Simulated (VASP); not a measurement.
# TiB2 (P6/mmm) in VASP: single point with LDA

Aim: the single point of TiB2 with LDA.

Everything below comes from runs of VASP 6.6.1. Logs are shortened: lines on timing, memory, paths and dates and some standing lists are left out, and cuts for length are marked.

## (1) The cell of the first run

Symmetry: P6/mmm, No. 191, hexagonal system. The conventional cell has a = 3.029 Å, b = 3.029 Å, c = 3.228 Å, α = 90.00°, β = 90.00°, γ = 120.00°. Ti (site symmetry 6/mmm) has 12 B at 2.38 Å and 6 Ti at 3.03 Å within 3.1 Å. B (site symmetry -6m2) has 3 B at 1.75 Å and 6 Ti at 2.38 Å within 2.4 Å.

## (2) Single point, LDA

The input, INCAR:

```
PREC = Accurate
ENCUT = 500
EDIFF = 1E-6
ISMEAR = -1
SIGMA = 0.1
LREAL = False
LASPH = True
NELM = 120
ALGO = Normal
ISIF = 2
LWAVE = False
LCHARG = False
GGA = CA
NBANDS = 16
GGA_COMPAT = False
```

The input, KPOINTS:

```
Automatic mesh
0
Gamma
  8 8 7
```

The input, POSCAR:

```
TiB2
1.0
    3.0292000000      0.0000000000      0.0000000000
   -1.5146000000      2.6233640000      0.0000000000
    0.0000000000      0.0000000000      3.2284000000
Ti B
1 2
Direct
    0.0000000000      0.0000000000      0.0000000000
    0.3333330000      0.6666670000      0.5000000000
    0.6666670000      0.3333330000      0.5000000000
```

Potentials or basis: VASP PAW LDA potentials, release 64 (Ti_sv, B).

On the command line:

```console
> cat potpaw_LDA.64/Ti_sv/POTCAR potpaw_LDA.64/B/POTCAR > POTCAR
> mpirun -np 1 vasp_std > vasp.out
```

OUTCAR:

```text
PREC = Accurate
   ENCUT = 500
   EDIFF = 1E-6
   ISMEAR = -1
   LREAL = False
   LASPH = True
   NELM = 120
   ISIF = 2
   GGA = CA

 ion  position               nearest neighbor table
   1  0.000  0.000  0.000-   2 2.38   3 2.38   2 2.38   3 2.38   2 2.38   2 2.38   3 2.38   3 2.38
                             3 2.38   3 2.38   2 2.38   2 2.38
   2  0.333  0.667  0.500-   3 1.75   3 1.75   3 1.75   1 2.38   1 2.38   1 2.38   1 2.38   1 2.38
                             1 2.38
   3  0.667  0.333  0.500-   2 1.75   2 1.75   2 1.75   1 2.38   1 2.38   1 2.38   1 2.38   1 2.38
                             1 2.38

  LATTYP: Found a hexagonal cell.
 ALAT       =     3.0292000000
 C/A-ratio  =     1.0657599366

  Lattice vectors:

 A1 = (   3.0292000000,   0.0000000000,   0.0000000000)
 A2 = (  -1.5146000000,   2.6233640000,   0.0000000000)
 A3 = (   0.0000000000,   0.0000000000,   3.2284000000)

Analysis of symmetry for initial positions (statically):
=====================================================================
 Subroutine PRICEL returns:
 Original cell was already a primitive cell.

 Routine SETGRP: Setting up the symmetry group for a
 hexagonal supercell.

 Subroutine GETGRP returns: Found 24 space group operations
 (whereof 24 operations were pure point group operations)
 out of a pool of 24 trial point group operations.

The static configuration has the point symmetry D_6h.

Analysis of symmetry for dynamics (positions and initial velocities):
=====================================================================
 Subroutine PRICEL returns:
 Original cell was already a primitive cell.

 Routine SETGRP: Setting up the symmetry group for a
 hexagonal supercell.

 Subroutine GETGRP returns: Found 24 space group operations
 (whereof 24 operations were pure point group operations)
 out of a pool of 24 trial point group operations.

The dynamic configuration has the point symmetry D_6h.

 Subroutine INISYM returns: Found 24 space group operations
 (whereof 24 operations are pure point group operations),
 and found     1 'primitive' translations

----------------------------------------------------------------------------------------

                                     Primitive cell

  volume of cell :      25.6551

  direct lattice vectors                    reciprocal lattice vectors
     3.029200000  0.000000000  0.000000000     0.330120164  0.190594977  0.000000000
    -1.514600000  2.623364000  0.000000000     0.000000000  0.381189953  0.000000000
     0.000000000  0.000000000  3.228400000     0.000000000  0.000000000  0.309750960

  length of vectors
     3.029200000  3.029199867  3.228400000     0.381189936  0.381189953  0.309750960

  position of ions in fractional coordinates (direct lattice)
     0.000000000  0.000000000  0.000000000
     0.333333000  0.666667000  0.500000000
     0.666667000  0.333333000  0.500000000

  ion indices of the primitive-cell ions
   primitive index   ion index
                 1           1
                 2           2
                 3           3

----------------------------------------------------------------------------------------

 KPOINTS: Automatic mesh

Automatic generation of k-mesh.
 Grid dimensions read from file:
 generate k-points for:    8    8    7

 Generating k-lattice:

  Cartesian coordinates                     Fractional coordinates (reciprocal lattice)
     0.041265020  0.023824372  0.000000000     0.125000000  0.000000000  0.000000000
     0.000000000  0.047648744  0.000000000     0.000000000  0.125000000  0.000000000
     0.000000000  0.000000000  0.044250137     0.000000000  0.000000000  0.142857143

  Length of vectors
     0.047648742  0.047648744  0.044250137

  Shift w.r.t. Gamma in fractional coordinates (k-lattice)
     0.000000000  0.000000000  0.000000000

 Subroutine IBZKPT returns following result:
 ===========================================

 Found     40 irreducible k-points:

 Following reciprocal coordinates:
            Coordinates               Weight
  0.000000  0.000000  0.000000      1.000000
  0.125000  0.000000  0.000000      6.000000
  0.250000  0.000000  0.000000      6.000000
  0.375000 -0.000000  0.000000      6.000000
  0.500000  0.000000  0.000000      3.000000
  0.125000  0.125000  0.000000      6.000000
[... 16 lines left out ...]
  0.250000  0.000000  0.285714     12.000000
  0.375000 -0.000000  0.285714     12.000000
 [... further k-points ...]
   k-points           NKPTS =     40   k-points in BZ     NKDIM =     40   number of bands    NBANDS=     16
   number of dos      NEDOS =    301   number of ions     NIONS =      3
   total plane-waves  NPLWV =  13824
   dimension x,y,z NGX =    24 NGY =   24 NGZ =   24
   dimension x,y,z NGXF=    48 NGYF=   48 NGZF=   48
   ions per type =               1   2
   NGX,Y,Z   is equivalent  to a cutoff of  13.17, 13.17, 12.36 a.u.
   NGXF,Y,Z  is equivalent  to a cutoff of  26.34, 26.34, 24.72 a.u.
 SYSTEM =  unknown system
   PREC   = accura    normal or accurate (medium, high low for compatibility)
   ISTART =      0    job   : 0-new  1-cont  2-samecut
   ICHARG =      2    charge: 1-file 2-atom 10-const
   ISPIN  =      1    spin polarized calculation?
   LNONCOLLINEAR =      F non collinear calculations
   LSORBIT =      F    spin-orbit coupling
   LASPH  =      T    aspherical Exc in radial PAW
   ENCUT  =  500.0 eV  36.75 Ry    6.06 a.u.   5.52  5.52  5.89*2*pi/ulx,y,z
   NELM   =    120;   NELMIN=  2; NELMDL= -5     # of ELM steps
   EDIFF  = 0.1E-05   stopping-criterion for ELM
   LREAL  =      F    real-space projection
   EDIFFG = 0.1E-04   stopping-criterion for IOM
   NSW    =      0    number of steps for IOM
   IBRION =     -1    ionic relax: 0-MD 1-quasi-New 2-CG
   NFREE  =      0    steps in history (QN), initial steepest desc. (CG)
   ISIF   =      2    stress and relaxation
   ISYM   =      2    0-nonsym 1-usesym 2-fastsym
   POTIM  = 0.5000    time-step for ionic-motion
   TEBEG  =    0.0;   TEEND  =   0.0 temperature during run
   PSTRESS=    0.0 pullay stress
   NELECT =      18.0000    total number of electrons
   NUPDOWN=      -1.0000    fix difference up-down
   EMIN   =  10.00;   EMAX   =-10.00  energy-range for DOS
   EFERMI =   0.00;   METHOD = LEGACY
   ISMEAR =    -1;   SIGMA  =   0.10  broadening in eV -4-tet -1-fermi 0-gaus
   EFERMI_NEDOS =   21; number of points for ismear=-14 and -15
   IALGO  =     38    algorithm
   IMIX   =      4    mixing-type and parameters
     AMIX     =   0.40;   BMIX     =  1.00
     AMIX_MAG =   1.60;   BMIX_MAG =  1.00
  volume/ion in A,a.u.               =       8.55        57.71
  Fermi-wavevector in a.u.,A,eV,Ry     =   1.454703  2.748990 28.792123  2.116161
  Thomas-Fermi vector in A             =   2.571823
   LORBIT       =      0    0 simple, 1 ext, 2 COOP (PROOUT), +10 PAW based schemes
   GGA     = CA    functional components
   LHFCALC =     F    Hartree Fock is set to
   AEXX    =    0.0000 exact exchange contribution
   IVDW    =     0    specifies the selected vdW correction
   LEPSILON=     F    determine dielectric tensor
   LRPA    =     F    only Hartree local field effects (RPA)
 non-spin polarized calculation
  energy-cutoff  :      500.00
  volume of cell :       25.66
 maximum number of plane-waves:       666
 NGX is ok and might be reduce to    24

 number of electron      18.0000002 magnetization

 Free energy of the ion-electron system (eV)
  ---------------------------------------------------
  ext. energy  EPLUGINS =         0.00000000
  ---------------------------------------------------
  free energy    TOTEN  =       -26.89222848 eV

  energy without entropy =      -26.88333616  energy(sigma->0) =      -26.88778232

 E-fermi :   9.9466     XC(G=0): -12.9522

 val. band max:        9.8052891643   @ k =   0.0000   0.0000   0.4286
 cond. band min:      10.1944595870   @ k =   0.1250   0.1250   0.2857
 fundamental gap:      0.3891704227
 Fermi energy:         9.9465719899

 k-point     1 :       0.0000    0.0000    0.0000
  band No.  band energies     occupation
      1     -46.3202      2.00000
      2     -23.0665      2.00000
      3     -22.7366      2.00000
      4     -22.7366      2.00000
      5      -3.3740      2.00000
      6       7.3340      2.00000
[... 8 lines left out ...]
     15      15.7229      0.00000
     16      17.0267      0.00000

 k-point     2 :       0.1250    0.0000    0.0000
  band No.  band energies     occupation
      1     -46.3118      2.00000
      2     -23.0560      2.00000
      3     -22.7996      2.00000
      4     -22.7509      2.00000
      5      -3.0768      2.00000
      6       6.5385      2.00000
[... 8 lines left out ...]
     15      17.2584      0.00000
     16      17.9393      0.00000

 k-point     3 :       0.2500    0.0000    0.0000
  band No.  band energies     occupation
      1     -46.2913      2.00000
      2     -23.0307      2.00000
      3     -22.9490      2.00000
      4     -22.7852      2.00000
      5      -2.2229      2.00000
      6       4.7528      2.00000
[... 8 lines left out ...]
     15      17.2690      0.00000
     16      19.1765      0.00000

 k-point     4 :       0.3750   -0.0000    0.0000
  band No.  band energies     occupation
      1     -46.2708      2.00000
      2     -23.0953      2.00000
      3     -23.0053      2.00000
      4     -22.8193      2.00000
      5      -0.9025      2.00000
      6       2.7260      2.00000
[... 8 lines left out ...]
     15      17.4398      0.00000
     16      18.6871      0.00000
[... 324 lines left out ...]
 k-point    22 :       0.1250    0.0000    0.2857
  band No.  band energies     occupation
      1     -46.3023      2.00000
      2     -23.1808      2.00000
      3     -22.7877      2.00000
      4     -22.7402      2.00000
      5      -2.1511      2.00000
      6       4.2776      2.00000
[... 8 lines left out ...]
     15      18.0688      0.00000
     16      18.9446      0.00000

 k-point    23 :       0.2500    0.0000    0.2857
  band No.  band energies     occupation
      1     -46.2821      2.00000
      2     -23.1501      2.00000
      3     -22.9334      2.00000
      4     -22.7731      2.00000
      5      -1.4736      2.00000
      6       4.6125      2.00000
[... 8 lines left out ...]
     15      18.0694      0.00000
     16      20.5227      0.00000

 k-point    24 :       0.3750   -0.0000    0.2857
  band No.  band energies     occupation
      1     -46.2617      2.00000
      2     -23.1193      2.00000
      3     -23.0760      2.00000
      4     -22.8059      2.00000
      5      -0.4344      2.00000
      6       2.9236      2.00000
[... 8 lines left out ...]
     15      17.8616      0.00000
     16      22.2676      0.00000

 [... further k-points ...]

------------------------ aborting loop because EDIFF is reached ----------------------------------------

  FORCE on cell =-STRESS in cart. coord.  units (eV):
  Direction    XX          YY          ZZ          XY          YZ          ZX
  --------------------------------------------------------------------------------------
  -------------------------------------------------------------------------------------
  Total       -1.5957013     -1.5957012     -1.9620495      0.0000000     -0.0000000      0.0000000
  in kB      -99.6525348    -99.6525232   -122.5312044      0.0000000     -0.0000000      0.0000000
  external PRESSURE =    -107.2787541 kB  Pullay stress =       0.0000000 kB

 VOLUME and BASIS-vectors are now :
 -----------------------------------------------------------------------------
  energy-cutoff  :      500.00
  volume of cell :       25.66
      direct lattice vectors                 reciprocal lattice vectors
     3.029200000  0.000000000  0.000000000     0.330120164  0.190594977  0.000000000
    -1.514600000  2.623364000  0.000000000     0.000000000  0.381189953  0.000000000
     0.000000000  0.000000000  3.228400000     0.000000000  0.000000000  0.309750960

 POSITION                                       TOTAL-FORCE (eV/Angst)
 -----------------------------------------------------------------------------------
      0.00000      0.00000      0.00000        -0.000000      0.000000      0.000000
     -0.00000      1.74891      1.61420         0.000000      0.000000      0.000000
      1.51460      0.87445      1.61420        -0.000000      0.000000     -0.000000
 -----------------------------------------------------------------------------------
    total drift:                                0.000000     -0.000000      0.000000

  FREE ENERGIE OF THE ION-ELECTRON SYSTEM (eV)
  ---------------------------------------------------
  free  energy   TOTEN  =       -26.8922284838 eV

  energy  without entropy=      -26.8833361583  energy(sigma->0) =      -26.88778232
```

It took 6.6 s on 1 thread of Intel Xeon 8481C, shared host; peak memory 0.13 GiB.

What came out:

| Property | Result |
| --- | --- |
| Free energy | -26.8922 eV |
| Pressure | -10.7 GPa |
| Band gap on the k mesh | zero (bands 9 and 10 overlap by 0.52 eV) |

Caveat: the cell stands under tension.

The gap in the log of VASP goes by the Fermi energy; the results here count the filled bands.